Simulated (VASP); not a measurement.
Set up this calculation in VASP 6.6.1, as the native input.

```
Task                   : single point
Functional             : PBE
Potentials or basis    : VASP PAW PBE potentials, release 64 (Ta_pv, B, N)
Cutoff                 : 600 eV
k mesh                 : 8 × 4 × 4
Occupations            : gaussian, width 0.2 eV
Spin                   : no spin polarisation
Dipole correction      : no
Further INCAR settings : ALGO = Normal; EDIFF = 1e-06; NBANDS = 56
```

The structure of Ta3B2N lies in POSCAR:

```
Ta3B2N
1.0
    0.0000000000     -3.0204543782      0.0000000000
   -6.0409087563      0.0000000000      0.0000000000
    0.0000000000      0.0000000000     -8.7083541520
Ta B N
6 4 2
Direct
    0.0000000000      1.0000000000      0.7735674597
    0.0000000000      0.5000000000      0.7735674597
    1.0000000000      1.0000000000      0.2264325403
    0.0000000000      0.5000000000      0.2264325403
    0.5000000000      0.7500000000      0.5000000000
    0.5000000000      0.2500000000      0.5000000000
    1.0000000000      0.5000000000      0.5000000000
    1.0000000000      0.0000000000      0.5000000000
    0.5000000000      0.7500000000      0.0000000000
    0.5000000000      0.2500000000      0.0000000000
    0.0000000000      0.5000000000      0.0000000000
    0.0000000000      0.0000000000      0.0000000000
```

The input as run:

INCAR

```
PREC     = Accurate       # precision mode
ENCUT    = 600            # plane-wave cutoff, eV
EDIFF    = 1E-6           # SCF threshold, eV
ISMEAR   = 0              # smearing method
SIGMA    = 0.2            # smearing width, eV
LREAL    = F              # projectors in reciprocal space
LASPH    = T              # aspherical terms in the spheres
NELM     = 120            # most SCF steps
ALGO     = Normal         # electronic algorithm
ISIF     = 2              # what is computed and relaxed
LWAVE    = F              # write WAVECAR
LCHARG   = F              # write CHGCAR
GGA      = PE             # functional
NBANDS   = 56             # bands
GGA_COMPAT= F
```

KPOINTS

```
Automatic mesh
0
Gamma
  8 4 4
```

Potentials or basis: VASP PAW PBE potentials, release 64 (Ta_pv, B, N).

Launch:

```sh
$ cat potpaw_PBE.64/Ta_pv/POTCAR potpaw_PBE.64/B/POTCAR potpaw_PBE.64/N/POTCAR > POTCAR
$ mpirun -np 1 vasp_std > vasp.out
```

It gave:

```json
{"Pressure": "0.4 GPa", "Largest force": "0.007 eV/Å", "Band gap on the k mesh": "zero (bands 44 and 45 overlap by 1.05 eV)"}
```

Caveat: spin-orbit coupling is left out, which moves the levels of the heavy elements.

Run time: 17 min on 1 thread of Oxide Virtual Turin-like Processor, on a shared host, peak memory 0.48 GiB.
